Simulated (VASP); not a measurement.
# Ru in VASP: relaxation of the atoms with PBE

Aim: the relaxation of the atoms of Ru with PBE.

All numbers are computed with VASP 6.6.1; they aren't measurements. Logs are shortened: lines on timing, memory, paths and dates and some standing lists are left out, and cuts for length are marked.

### Step 1. The cell of the first run

The cell holds a slab with vacuum, 5 atoms: a = 2.721 Å, b = 2.721 Å, c = 24.592 Å, α = 90.00°, β = 90.00°, γ = 120.00°.

### Step 2. Relaxation of the atoms, PBE

Contents of INCAR:

```
SYSTEM = Ru
  ALGO = Normal
  DIPOL = 0.5 0.5 0.500
  EDIFF = 1E-7
  EDIFFG = -0.01
  ENCUT = 450
  GGA = PE
  GGA_COMPAT = .False.
  IBRION = 2
  IDIPOL = 3
  ISIF = 2
  ISMEAR = -1
  LASPH = .True.
  LCHARG = .False.
  LDIPOL = .True.
  LREAL = .False.
  LWAVE = .False.
  NELM = 120
  NELMDL = -8
  NELMIN = 4
  NSW = 60
  PREC = Accurate
  SIGMA = 0.08
```

Contents of KPOINTS:

```
k-points
0
Gamma
  14 14 1
  0 0 0
```

Contents of POSCAR:

```
Ru
1.0
    2.7207384562      0.0000000000      0.0000000000
   -1.3603692281      2.3562286201      0.0000000000
    0.0000000000      0.0000000000     24.5921000000
Ru
5
Direct
    0.0000000000      0.0000000000      0.3253073639
    0.3333333340      0.6666666660      0.4126536821
    0.0000000000      0.0000000000      0.4999999997
    0.3333333340      0.6666666660      0.5873463179
    0.0000000000      0.0000000000      0.6746926361
```

Potentials or basis: VASP PAW PBE potentials, release 64 (Ru_pv).

On the command line:

```bash
$ cat potpaw_PBE.64/Ru_pv/POTCAR > POTCAR
$ mpirun -np 1 vasp_std > vasp.out
```

OUTCAR:

```text
SYSTEM = Ru
   EDIFF = 1E-7
   EDIFFG = -0.01
   ENCUT = 450
   GGA = PE
   IBRION = 2
   ISIF = 2
   ISMEAR = -1
   LASPH = .True.
   LREAL = .False.
   NELM = 120
   NELMDL = -8
   NELMIN = 4
   NSW = 60
   PREC = Accurate

 ion  position               nearest neighbor table
   1  0.000  0.000  0.325-   2 2.66   2 2.66   2 2.66
   2  0.333  0.667  0.413-   3 2.66   3 2.66   3 2.66   1 2.66   1 2.66   1 2.66
   3  0.000  0.000  0.500-   2 2.66   2 2.66   2 2.66   4 2.66   4 2.66   4 2.66
   4  0.333  0.667  0.587-   3 2.66   5 2.66   3 2.66   5 2.66   3 2.66   5 2.66
   5  0.000  0.000  0.675-   4 2.66   4 2.66   4 2.66

  LATTYP: Found a hexagonal cell.
 ALAT       =     2.7207384562
 C/A-ratio  =     9.0387592912

  Lattice vectors:

 A1 = (   2.7207384562,   0.0000000000,   0.0000000000)
 A2 = (  -1.3603692281,   2.3562286201,   0.0000000000)
 A3 = (   0.0000000000,   0.0000000000,  24.5921000000)

Analysis of symmetry for initial positions (statically):
=====================================================================
 Subroutine PRICEL returns:
 Original cell was already a primitive cell.

 Routine SETGRP: Setting up the symmetry group for a
 hexagonal supercell.

 Subroutine GETGRP returns: Found 12 space group operations
 (whereof 12 operations were pure point group operations)
 out of a pool of 24 trial point group operations.

The static configuration has the point symmetry D_3h.

Analysis of symmetry for dynamics (positions and initial velocities):
=====================================================================
 Subroutine PRICEL returns:
 Original cell was already a primitive cell.

 Routine SETGRP: Setting up the symmetry group for a
 hexagonal supercell.

 Subroutine GETGRP returns: Found 12 space group operations
 (whereof 12 operations were pure point group operations)
 out of a pool of 24 trial point group operations.

The dynamic configuration has the point symmetry D_3h.

 Subroutine INISYM returns: Found 12 space group operations
 (whereof 12 operations are pure point group operations),
 and found     1 'primitive' translations

----------------------------------------------------------------------------------------

                                     Primitive cell

  volume of cell :     157.6521

  direct lattice vectors                    reciprocal lattice vectors
     2.720738456  0.000000000  0.000000000     0.367547273  0.212203517  0.000000000
    -1.360369228  2.356228620  0.000000000     0.000000000  0.424407034  0.000000000
     0.000000000  0.000000000 24.592100000     0.000000000  0.000000000  0.040663465

  length of vectors
     2.720738456  2.720738456 24.592100000     0.424407034  0.424407034  0.040663465

  position of ions in fractional coordinates (direct lattice)
     0.000000000  0.000000000  0.325307364
     0.333333334  0.666666666  0.412653682
     0.000000000  0.000000000  0.500000000
     0.333333334  0.666666666  0.587346318
     0.000000000  0.000000000  0.674692636

  ion indices of the primitive-cell ions
   primitive index   ion index
                 1           1
                 2           2
                 3           3
                 4           4
                 5           5

----------------------------------------------------------------------------------------

 KPOINTS: k-points

Automatic generation of k-mesh.
 Grid dimensions read from file:
 generate k-points for:   14   14    1

 Generating k-lattice:

  Cartesian coordinates                     Fractional coordinates (reciprocal lattice)
     0.026253377  0.015157394  0.000000000     0.071428571 -0.000000000  0.000000000
     0.000000000  0.030314788  0.000000000     0.000000000  0.071428571  0.000000000
     0.000000000  0.000000000  0.040663465     0.000000000  0.000000000  1.000000000

  Length of vectors
     0.030314788  0.030314788  0.040663465

  Shift w.r.t. Gamma in fractional coordinates (k-lattice)
     0.000000000  0.000000000  0.000000000

 Subroutine IBZKPT returns following result:
 ===========================================

 Found     24 irreducible k-points:

 Following reciprocal coordinates:
            Coordinates               Weight
  0.000000  0.000000  0.000000      1.000000
  0.071429 -0.000000  0.000000      6.000000
  0.142857  0.000000  0.000000      6.000000
  0.214286 -0.000000  0.000000      6.000000
  0.285714 -0.000000  0.000000      6.000000
  0.357143 -0.000000  0.000000      6.000000
[... 16 lines left out ...]
  0.285714  0.285714  0.000000      6.000000
  0.357143  0.285714  0.000000      6.000000
   k-points           NKPTS =     24   k-points in BZ     NKDIM =     24   number of bands    NBANDS=     42
   number of dos      NEDOS =    301   number of ions     NIONS =      5
   total plane-waves  NPLWV =  72000
   dimension x,y,z NGX =    20 NGY =   20 NGZ =  180
   dimension x,y,z NGXF=    40 NGYF=   40 NGZF=  360
   ions per type =               5
   NGX,Y,Z   is equivalent  to a cutoff of  12.22, 12.22, 12.17 a.u.
   NGXF,Y,Z  is equivalent  to a cutoff of  24.44, 24.44, 24.34 a.u.
 SYSTEM =  Ru
   PREC   = accura    normal or accurate (medium, high low for compatibility)
   ISTART =      0    job   : 0-new  1-cont  2-samecut
   ICHARG =      2    charge: 1-file 2-atom 10-const
   ISPIN  =      1    spin polarized calculation?
   LNONCOLLINEAR =      F non collinear calculations
   LSORBIT =      F    spin-orbit coupling
   LASPH  =      T    aspherical Exc in radial PAW
   ENCUT  =  450.0 eV  33.07 Ry    5.75 a.u.   4.71  4.71 42.54*2*pi/ulx,y,z
   NELM   =    120;   NELMIN=  4; NELMDL= -8     # of ELM steps
   EDIFF  = 0.1E-06   stopping-criterion for ELM
   LREAL  =      F    real-space projection
   EDIFFG = -.1E-01   stopping-criterion for IOM
   NSW    =     60    number of steps for IOM
   IBRION =      2    ionic relax: 0-MD 1-quasi-New 2-CG
   NFREE  =      1    steps in history (QN), initial steepest desc. (CG)
   ISIF   =      2    stress and relaxation
   ISYM   =      2    0-nonsym 1-usesym 2-fastsym
   POTIM  = 0.5000    time-step for ionic-motion
   TEBEG  =    0.0;   TEEND  =   0.0 temperature during run
   PSTRESS=    0.0 pullay stress
   NELECT =      70.0000    total number of electrons
   NUPDOWN=      -1.0000    fix difference up-down
   EMIN   =  10.00;   EMAX   =-10.00  energy-range for DOS
   EFERMI =   0.00;   METHOD = LEGACY
   ISMEAR =    -1;   SIGMA  =   0.08  broadening in eV -4-tet -1-fermi 0-gaus
   EFERMI_NEDOS =   21; number of points for ismear=-14 and -15
   IALGO  =     38    algorithm
   IMIX   =      4    mixing-type and parameters
     AMIX     =   0.40;   BMIX     =  1.00
     AMIX_MAG =   1.60;   BMIX_MAG =  1.00
  volume/ion in A,a.u.               =      31.53       212.78
  Fermi-wavevector in a.u.,A,eV,Ry     =   1.248938  2.360151 21.222997  1.559846
  Thomas-Fermi vector in A             =   2.383002
   LORBIT       =      0    0 simple, 1 ext, 2 COOP (PROOUT), +10 PAW based schemes
   GGA     = PE    functional components
   LHFCALC =     F    Hartree Fock is set to
   AEXX    =    0.0000 exact exchange contribution
   IVDW    =     0    specifies the selected vdW correction
   LEPSILON=     F    determine dielectric tensor
   LRPA    =     F    only Hartree local field effects (RPA)
 conjugate gradient relaxation of ions
 non-spin polarized calculation
  energy-cutoff  :      450.00
  volume of cell :      157.65
 maximum number of plane-waves:      3457
 NGX is ok and might be reduce to    20

--------------------------------------- Ionic step        1  -------------------------------------------

 number of electron      69.9999986 magnetization

 Free energy of the ion-electron system (eV)
  ---------------------------------------------------
  ext. energy  EPLUGINS =         0.00000000
  ---------------------------------------------------
  free energy    TOTEN  =       -44.04630350 eV

  energy without entropy =      -43.92164029  energy(sigma->0) =      -43.98397189

------------------------ aborting loop because EDIFF is reached ----------------------------------------

  FORCE on cell =-STRESS in cart. coord.  units (eV):
  Direction    XX          YY          ZZ          XY          YZ          ZX
  --------------------------------------------------------------------------------------
  -------------------------------------------------------------------------------------
  Total       -3.9566690     -3.9566690     -3.0353538      0.0000000      0.0000000      0.0000000
  in kB      -40.2105914    -40.2105914    -30.8475067      0.0000000      0.0000000      0.0000000
  external PRESSURE =     -37.0895632 kB  Pullay stress =       0.0000000 kB

 VOLUME and BASIS-vectors are now :
 -----------------------------------------------------------------------------
  energy-cutoff  :      450.00
  volume of cell :      157.65
      direct lattice vectors                 reciprocal lattice vectors
     2.720738456  0.000000000  0.000000000     0.367547273  0.212203517  0.000000000
    -1.360369228  2.356228620  0.000000000     0.000000000  0.424407034  0.000000000
     0.000000000  0.000000000 24.592100000     0.000000000  0.000000000  0.040663465
[... 274 lines left out ...]
 POSITION                                       TOTAL-FORCE (eV/Angst)
 -----------------------------------------------------------------------------------
      0.00000      0.00000      8.06466        -0.000000     -0.000000      0.012622
      0.00000      1.57082     10.13309         0.000000      0.000000     -0.013923
     -0.00000      0.00000     12.29605        -0.000000     -0.000000      0.000000
      0.00000      1.57082     14.45901         0.000000     -0.000000      0.013923
      0.00000      0.00000     16.52744        -0.000000     -0.000000     -0.012622
 -----------------------------------------------------------------------------------
    total drift:                               -0.000005      0.000003      0.000018

  FREE ENERGIE OF THE ION-ELECTRON SYSTEM (eV)
  ---------------------------------------------------
  free  energy   TOTEN  =       -44.1054582815 eV

  energy  without entropy=      -43.9818921457  energy(sigma->0) =      -44.04367521

--------------------------------------- Ionic step        9  -------------------------------------------

 number of electron      69.9999991 magnetization

 dipolmoment           0.000000      0.000000      0.000000 electrons x Angstroem

 Free energy of the ion-electron system (eV)
  ---------------------------------------------------
  ext. energy  EPLUGINS =         0.00000000
  ---------------------------------------------------
  free energy    TOTEN  =       -44.10547453 eV

  energy without entropy =      -43.98191253  energy(sigma->0) =      -44.04369353

 E-fermi :   2.7801     XC(G=0):  -6.9168

 val. band max:        2.7695378020   @ k =   0.1429   0.1429   0.0000
 cond. band min:       2.8015031132   @ k =   0.2857  -0.0000   0.0000
 fundamental gap:      0.0319653112
 Fermi energy:         2.7801149305

 k-point     1 :       0.0000    0.0000    0.0000
  band No.  band energies     occupation
      1     -40.8456      2.00000
      2     -40.6565      2.00000
      3     -40.1655      2.00000
      4     -40.0573      2.00000
      5     -40.0573      2.00000
      6     -40.0452      2.00000
[... 1069 lines left out ...]
     41       9.3404      0.00000
     42       9.8204      0.00000

------------------------ aborting loop because EDIFF is reached ----------------------------------------

 vacuum level on the upper side and lower side of the slab       (xc-potential included)        -0.015        -0.015

  FORCE on cell =-STRESS in cart. coord.  units (eV):
  Direction    XX          YY          ZZ          XY          YZ          ZX
  --------------------------------------------------------------------------------------
  -------------------------------------------------------------------------------------
  Total       -2.7856192     -2.7856192     -0.1385597      0.0000000     -0.0000000      0.0000000
  in kB      -28.3095191    -28.3095191     -1.4081463      0.0000000     -0.0000000      0.0000000
  external PRESSURE =     -19.3423949 kB  Pullay stress =       0.0000000 kB

 VOLUME and BASIS-vectors are now :
 -----------------------------------------------------------------------------
  energy-cutoff  :      450.00
  volume of cell :      157.65
      direct lattice vectors                 reciprocal lattice vectors
     2.720738456  0.000000000  0.000000000     0.367547273  0.212203517  0.000000000
    -1.360369228  2.356228620  0.000000000     0.000000000  0.424407034  0.000000000
     0.000000000  0.000000000 24.592100000     0.000000000  0.000000000  0.040663465

 POSITION                                       TOTAL-FORCE (eV/Angst)
 -----------------------------------------------------------------------------------
      0.00000      0.00000      8.06517        -0.000000      0.000000      0.001509
      0.00000      1.57082     10.13241         0.000000     -0.000000      0.001760
     -0.00000      0.00000     12.29605        -0.000000      0.000000      0.000000
      0.00000      1.57082     14.45969         0.000000     -0.000000     -0.001760
      0.00000      0.00000     16.52693        -0.000000      0.000000     -0.001509
 -----------------------------------------------------------------------------------
    total drift:                               -0.000005      0.000003      0.000018

  FREE ENERGIE OF THE ION-ELECTRON SYSTEM (eV)
  ---------------------------------------------------
  free  energy   TOTEN  =       -44.1054745268 eV

  energy  without entropy=      -43.9819125348  energy(sigma->0) =      -44.04369353

 reached required accuracy - stopping structural energy minimisation

 vacuum level on the upper side and lower side of the slab         7.712         7.712
```

Wall time 15 min (1 thread of Intel Xeon Platinum 8488C (Sapphire Rapids), shared host); peak memory 0.3 GiB.

Results:

```yaml
Free_energy: -44.1055 eV
Energy_gained_by_relaxing: 11.8 meV/atom
Ionic_steps: 9
Band_gap_on_the_k_mesh: zero (bands 35 and 36 overlap by 2.39 eV)
```

The path:
```tsv
step	energy change (eV)	largest force (eV/Å)	pressure (GPa)
1	0.0000	0.7025	-3.71
2	-0.0530	0.1695	-2.79
3	-0.0535	0.1113	-2.68
4	-0.0556	0.0901	-2.52
5	-0.0590	0.0326	-2.03
6	-0.0592	0.0159	-1.90
7	-0.0592	0.0179	-1.92
8	-0.0592	0.0139	-1.95
9	-0.0592	0.0018	-1.93
```

Final structure:
```xyz
5
Lattice="2.7207 0.0000 0.0000 -1.3604 2.3562 0.0000 0.0000 0.0000 24.5921" Properties=species:S:1:pos:R:3 pbc="T T T"
Ru    0.0000    0.0000    8.0652
Ru    0.0000    1.5708   10.1324
Ru    0.0000    0.0000   12.2960
Ru    0.0000    1.5708   14.4597
Ru    0.0000    0.0000   16.5269
```

The gap in the log of VASP goes by the Fermi energy; the results here count the filled bands.